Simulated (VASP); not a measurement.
# Cl (P6_3/mmc) in VASP: notebook

Runs on Cl. Level: LDA. Tasks: single point, relaxation of cell and atoms.

Program: VASP 6.6.1. These are calculated values, not measurements. Logs are shortened: lines on timing, memory, paths and dates and some standing lists are left out, and cuts for length are marked.

### Step 1. The cell of the first run

Symmetry: P6_3/mmc, No. 194, hexagonal system. Conventional cell: a = 2.419 Å, b = 2.419 Å, c = 4.450 Å, α = 90.00°, β = 90.00°, γ = 120.00°. Cl (site symmetry -6m2) has 12 Cl at 2.42 to 2.63 Å within 3.2 Å.

### Step 2. Single point, LDA

INCAR

```
PREC = Accurate
ENCUT = 500
EDIFF = 1E-6
ISMEAR = -1
SIGMA = 0.1
LREAL = F
LASPH = T
NELM = 120
ALGO = Normal
ISIF = 2
LWAVE = F
LCHARG = T
GGA = CA
LELF = T
LVHAR = T
NBANDS = 14
GGA_COMPAT = F
```

KPOINTS

```
regular mesh
0
Gamma
  16 16 9
```

POSCAR

```
Cl
1.0
    2.4192906059      0.0000000000      0.0000000000
   -1.2096453030      2.0951671239      0.0000000000
    0.0000000000      0.0000000000      4.4498387278
Cl
2
Direct
    0.3333333333      0.6666666667      0.2500000000
    0.6666666667      0.3333333333      0.7500000000
```

Potentials or basis: VASP PAW LDA potentials, release 64 (Cl).

Launch:

```
cat potpaw_LDA.64/Cl/POTCAR > POTCAR
mpirun -np 1 vasp_std > vasp.out
```

OUTCAR:

```text
PREC = Accurate
   ENCUT = 500
   EDIFF = 1E-6
   ISMEAR = -1
   LREAL = F
   LASPH = T
   NELM = 120
   ISIF = 2
   GGA = CA

 ion  position               nearest neighbor table
   1  0.333  0.667  0.250-   2 2.63   2 2.63   2 2.63   2 2.63   2 2.63   2 2.63
   2  0.667  0.333  0.750-   1 2.63   1 2.63   1 2.63   1 2.63   1 2.63   1 2.63

  LATTYP: Found a hexagonal cell.
 ALAT       =     2.4192906059
 C/A-ratio  =     1.8393155072

  Lattice vectors:

 A1 = (   2.4192906059,   0.0000000000,   0.0000000000)
 A2 = (  -1.2096453030,   2.0951671239,   0.0000000000)
 A3 = (   0.0000000000,   0.0000000000,   4.4498387278)

Analysis of symmetry for initial positions (statically):
=====================================================================
 Subroutine PRICEL returns:
 Original cell was already a primitive cell.

 Routine SETGRP: Setting up the symmetry group for a
 hexagonal supercell.

 Subroutine GETGRP returns: Found 24 space group operations
 (whereof 12 operations were pure point group operations)
 out of a pool of 24 trial point group operations.

The static configuration has the point symmetry D_3d.
 The point group associated with its full space group is D_6h.

Analysis of symmetry for dynamics (positions and initial velocities):
=====================================================================
 Subroutine PRICEL returns:
 Original cell was already a primitive cell.

 Routine SETGRP: Setting up the symmetry group for a
 hexagonal supercell.

 Subroutine GETGRP returns: Found 24 space group operations
 (whereof 12 operations were pure point group operations)
 out of a pool of 24 trial point group operations.

The dynamic configuration has the point symmetry D_3d.
 The point group associated with its full space group is D_6h.

 Subroutine INISYM returns: Found 24 space group operations
 (whereof 12 operations are pure point group operations),
 and found     1 'primitive' translations

----------------------------------------------------------------------------------------

                                     Primitive cell

  volume of cell :      22.5554

  direct lattice vectors                    reciprocal lattice vectors
     2.419290606  0.000000000  0.000000000     0.413344307  0.238644447  0.000000000
    -1.209645303  2.095167124  0.000000000     0.000000000  0.477288894  0.000000000
     0.000000000  0.000000000  4.449838728     0.000000000  0.000000000  0.224727245

  length of vectors
     2.419290606  2.419290606  4.449838728     0.477288894  0.477288894  0.224727245

  position of ions in fractional coordinates (direct lattice)
     0.333333333  0.666666667  0.250000000
     0.666666667  0.333333333  0.750000000

  ion indices of the primitive-cell ions
   primitive index   ion index
                 1           1
                 2           2

----------------------------------------------------------------------------------------

 KPOINTS: regular mesh

Automatic generation of k-mesh.
 Grid dimensions read from file:
 generate k-points for:   16   16    9

 Generating k-lattice:

  Cartesian coordinates                     Fractional coordinates (reciprocal lattice)
     0.025834019  0.014915278  0.000000000     0.062500000 -0.000000000  0.000000000
     0.000000000  0.029830556  0.000000000     0.000000000  0.062500000  0.000000000
     0.000000000  0.000000000  0.024969694     0.000000000  0.000000000  0.111111111

  Length of vectors
     0.029830556  0.029830556  0.024969694

  Shift w.r.t. Gamma in fractional coordinates (k-lattice)
     0.000000000  0.000000000  0.000000000

 Subroutine IBZKPT returns following result:
 ===========================================

 Found    150 irreducible k-points:

 Following reciprocal coordinates:
            Coordinates               Weight
  0.000000  0.000000  0.000000      1.000000
  0.062500  0.000000  0.000000      6.000000
  0.125000  0.000000  0.000000      6.000000
  0.187500  0.000000  0.000000      6.000000
  0.250000  0.000000  0.000000      6.000000
  0.312500  0.000000  0.000000      6.000000
[... 16 lines left out ...]
  0.187500  0.187500  0.000000      6.000000
  0.250000  0.187500  0.000000     12.000000
 [... further k-points ...]
   k-points           NKPTS =    150   k-points in BZ     NKDIM =    150   number of bands    NBANDS=     14
   number of dos      NEDOS =    301   number of ions     NIONS =      2
   total plane-waves  NPLWV =  10368
   dimension x,y,z NGX =    18 NGY =   18 NGZ =   32
   dimension x,y,z NGXF=    36 NGYF=   36 NGZF=   64
   ions per type =               2
   NGX,Y,Z   is equivalent  to a cutoff of  12.37, 12.37, 11.96 a.u.
   NGXF,Y,Z  is equivalent  to a cutoff of  24.74, 24.74, 23.91 a.u.
 SYSTEM =  unknown system
   PREC   = accura    normal or accurate (medium, high low for compatibility)
   ISTART =      0    job   : 0-new  1-cont  2-samecut
   ICHARG =      2    charge: 1-file 2-atom 10-const
   ISPIN  =      1    spin polarized calculation?
   LNONCOLLINEAR =      F non collinear calculations
   LSORBIT =      F    spin-orbit coupling
   LASPH  =      T    aspherical Exc in radial PAW
   ENCUT  =  500.0 eV  36.75 Ry    6.06 a.u.   4.41  4.41  8.11*2*pi/ulx,y,z
   NELM   =    120;   NELMIN=  2; NELMDL= -5     # of ELM steps
   EDIFF  = 0.1E-05   stopping-criterion for ELM
   LREAL  =      F    real-space projection
   EDIFFG = 0.1E-04   stopping-criterion for IOM
   NSW    =      0    number of steps for IOM
   IBRION =     -1    ionic relax: 0-MD 1-quasi-New 2-CG
   NFREE  =      0    steps in history (QN), initial steepest desc. (CG)
   ISIF   =      2    stress and relaxation
   ISYM   =      2    0-nonsym 1-usesym 2-fastsym
   POTIM  = 0.5000    time-step for ionic-motion
   TEBEG  =    0.0;   TEEND  =   0.0 temperature during run
   PSTRESS=    0.0 pullay stress
   NELECT =      14.0000    total number of electrons
   NUPDOWN=      -1.0000    fix difference up-down
   EMIN   =  10.00;   EMAX   =-10.00  energy-range for DOS
   EFERMI =   0.00;   METHOD = LEGACY
   ISMEAR =    -1;   SIGMA  =   0.10  broadening in eV -4-tet -1-fermi 0-gaus
   EFERMI_NEDOS =   21; number of points for ismear=-14 and -15
   IALGO  =     38    algorithm
   IMIX   =      4    mixing-type and parameters
     AMIX     =   0.40;   BMIX     =  1.00
     AMIX_MAG =   1.60;   BMIX_MAG =  1.00
  volume/ion in A,a.u.               =      11.28        76.11
  Fermi-wavevector in a.u.,A,eV,Ry     =   1.396477  2.638959 26.533382  1.950149
  Thomas-Fermi vector in A             =   2.519828
   LORBIT       =      0    0 simple, 1 ext, 2 COOP (PROOUT), +10 PAW based schemes
   GGA     = CA    functional components
   LHFCALC =     F    Hartree Fock is set to
   AEXX    =    0.0000 exact exchange contribution
   IVDW    =     0    specifies the selected vdW correction
   LEPSILON=     F    determine dielectric tensor
   LRPA    =     F    only Hartree local field effects (RPA)
 non-spin polarized calculation
  energy-cutoff  :      500.00
  volume of cell :       22.56
 maximum number of plane-waves:       598
 NGX is ok and might be reduce to    18

 number of electron      14.0000002 magnetization

 Free energy of the ion-electron system (eV)
  ---------------------------------------------------
  ext. energy  EPLUGINS =         0.00000000
  ---------------------------------------------------
  free energy    TOTEN  =        -0.87303366 eV

  energy without entropy =       -0.83274530  energy(sigma->0) =       -0.85288948

 E-fermi :  11.5255     XC(G=0): -13.0911

 val. band max:       11.5232788825   @ k =   0.1875   0.1875   0.2222
 cond. band min:      11.5327648755   @ k =   0.1875   0.0625   0.1111
 fundamental gap:      0.0094859931
 Fermi energy:        11.5254658152

 k-point     1 :       0.0000    0.0000    0.0000
  band No.  band energies     occupation
      1     -10.4318      2.00000
      2      -6.5459      2.00000
      3       0.6244      2.00000
      4      12.3380      0.00059
      5      13.8464      0.00000
      6      13.8464      0.00000
      7      14.8682      0.00000
      8      14.8682      0.00000
      9      21.8580      0.00000
     10      24.0660      0.00000
     11      25.5548      0.00000
     12      25.5548      0.00000
     13      26.9608      0.00000
     14      26.9608      0.00000

 k-point     2 :       0.0625    0.0000    0.0000
  band No.  band energies     occupation
      1     -10.3161      2.00000
      2      -6.4384      2.00000
      3       0.7367      2.00000
      4      12.3542      0.00050
      5      13.0864      0.00000
      6      13.5744      0.00000
      7      14.3915      0.00000
      8      14.7949      0.00000
      9      21.9998      0.00000
     10      24.2637      0.00000
     11      25.2357      0.00000
     12      25.9083      0.00000
     13      26.7385      0.00000
     14      27.4017      0.00000

 k-point     3 :       0.1250    0.0000    0.0000
  band No.  band energies     occupation
      1      -9.9700      2.00000
      2      -6.1188      2.00000
      3       1.0717      2.00000
      4      11.2840      1.83586
      5      12.3825      0.00038
      6      12.9459      0.00000
      7      13.1019      0.00000
      8      14.5149      0.00000
      9      22.1954      0.00000
     10      23.3795      0.00000
     11      25.5742      0.00000
     12      26.8339      0.00000
     13      26.9439      0.00000
     14      26.9558      0.00000
[... 324 lines left out ...]
 k-point    23 :       0.1875    0.1875    0.0000
  band No.  band energies     occupation
      1      -7.3983      2.00000
      2      -3.8745      2.00000
      3       3.5512      2.00000
      4       5.5989      2.00000
      5       6.7396      2.00000
      6       9.5058      2.00000
      7      10.5337      1.99990
      8      11.6858      0.33509
      9      21.0246      0.00000
     10      23.2384      0.00000
     11      23.6591      0.00000
     12      24.8450      0.00000
     13      25.6328      0.00000
     14      28.4785      0.00000

 k-point    24 :       0.2500    0.1875    0.0000
  band No.  band energies     occupation
      1      -6.3454      2.00000
      2      -3.1018      2.00000
      3       4.1116      2.00000
      4       4.5593      2.00000
      5       5.5606      2.00000
      6       8.0969      2.00000
      7       9.5916      2.00000
      8      11.0293      1.98610
      9      19.4877      0.00000
     10      23.2818      0.00000
     11      23.7137      0.00000
     12      25.8589      0.00000
     13      26.6273      0.00000
     14      28.9110      0.00000

 [... further k-points ...]

------------------------ aborting loop because EDIFF is reached ----------------------------------------

  FORCE on cell =-STRESS in cart. coord.  units (eV):
  Direction    XX          YY          ZZ          XY          YZ          ZX
  --------------------------------------------------------------------------------------
  -------------------------------------------------------------------------------------
  Total       11.3310577     11.3310577     11.3718247     -0.0000000      0.0000000      0.0000000
  in kB      804.8779913    804.8779913    807.7737864     -0.0000000      0.0000000      0.0000000
  external PRESSURE =     805.8432563 kB  Pullay stress =       0.0000000 kB

 VOLUME and BASIS-vectors are now :
 -----------------------------------------------------------------------------
  energy-cutoff  :      500.00
  volume of cell :       22.56
      direct lattice vectors                 reciprocal lattice vectors
     2.419290606  0.000000000  0.000000000     0.413344307  0.238644447  0.000000000
    -1.209645303  2.095167124  0.000000000     0.000000000  0.477288894  0.000000000
     0.000000000  0.000000000  4.449838728     0.000000000  0.000000000  0.224727245

 POSITION                                       TOTAL-FORCE (eV/Angst)
 -----------------------------------------------------------------------------------
     -0.00000      1.39678      1.11246        -0.000000      0.000000      0.000000
      1.20965      0.69839      3.33738         0.000000     -0.000000      0.000000
 -----------------------------------------------------------------------------------
    total drift:                               -0.000000      0.000000      0.000000

  FREE ENERGIE OF THE ION-ELECTRON SYSTEM (eV)
  ---------------------------------------------------
  free  energy   TOTEN  =        -0.8730336560 eV

  energy  without entropy=       -0.8327453007  energy(sigma->0) =       -0.85288948
```

Wall time 19 s (1 thread of Intel Xeon 8481C, shared host); peak memory 0.14 GiB.

Results:

* Free energy: -0.8730 eV
* Pressure: 80.6 GPa
* Band gap on the k mesh: zero (bands 7 and 8 overlap by 6.15 eV)

Levels at points of the mesh, in eV from the Fermi level:
```csv
k point,band 5,band 6,band 7,band 8,band 9,band 10
"(0.00, 0.00, 0.00)",2.32,2.32,3.34,3.34,10.33,12.54
"(0.50, 0.00, 0.00)",-5.35,-2.57,-1.43,0.86,6.35,8.03
```

Caveat: the cell stands under pressure.

### Step 3. Relaxation of cell and atoms, LDA, target pressure 81 GPa, at which the enthalpy is minimised

INCAR

```
SYSTEM = Cl
PREC = Accurate
ENCUT = 500
EDIFF = 1E-7
ISMEAR = -1
SIGMA = 0.1
LREAL = .FALSE.
LASPH = .TRUE.
NELM = 120
ALGO = Normal
ISIF = 3
LWAVE = .FALSE.
LCHARG = .FALSE.
GGA = CA
IBRION = 2
NSW = 32
EDIFFG = -0.005
PSTRESS = 810.0
GGA_COMPAT = .FALSE.
NELMIN = 4
```

KPOINTS

```
Automatic mesh
0
G
  16 16 9
  0 0 0
```

POSCAR is that of step 2.

Potentials or basis: VASP PAW LDA potentials, release 64 (Cl).

Launch:

```
cat potpaw_LDA.64/Cl/POTCAR > POTCAR
mpirun -np 1 vasp_std > vasp.out
```

It took 60 s on 1 thread of Intel Xeon 8481C, shared host; peak memory 0.14 GiB.

The run converged. Its results:

- Free energy: -0.8606 eV
- Relaxed volume: 11.27 Å³/atom
- Relaxed cell: a = 2.417 Å, b = 2.417 Å, c = 4.453 Å, α = 90.00°, β = 90.00°, γ = 120.00°
- Space group after relaxing (to 0.1 Å): P6_3/mmc (No. 194)
- Energy change on relaxing (the run minimises the enthalpy): +6.2 meV/atom
- Ionic steps: 6
- Pressure after relaxing: 81.0 GPa
- Band gap on the k mesh: zero (bands 7 and 8 overlap by 6.17 eV)

The path:
```
step  energy change (eV)  largest force (eV/Å)  pressure (GPa)  volume (Å³)
   1              0.0000                0.0000           80.59        22.56
   2              0.0483                0.0000           82.05        22.46
   3              0.0144                0.0000           81.02        22.53
   4              0.0147                0.0000           81.04        22.53
   5              0.0137                0.0000           81.02        22.53
   6              0.0124                0.0000           81.01        22.53
```

Final structure:
```xyz
2
Lattice="2.4171 0.0000 0.0000 -1.2085 2.0932 0.0000 0.0000 0.0000 4.4531" Properties=species:S:1:pos:R:3 pbc="T T T"
Cl    0.0000    1.3955    1.1133
Cl    1.2085    0.6977    3.3399
```

Levels at points of the mesh, in eV from the Fermi level:
```
           k point  band 3  band 4  band 5  band 6  band 7  band 8  band 9  band 10  band 11
(0.00, 0.00, 0.00)  -10.92    0.78    2.34    2.34    3.36    3.36   10.28    12.57    14.04
(0.50, 0.00, 0.00)   -9.96   -8.56   -5.35   -2.57   -1.42    0.86    6.35     8.01    10.61
```

Caveat: the cell is relaxed towards a set pressure, so the run minimises the enthalpy, not the energy.
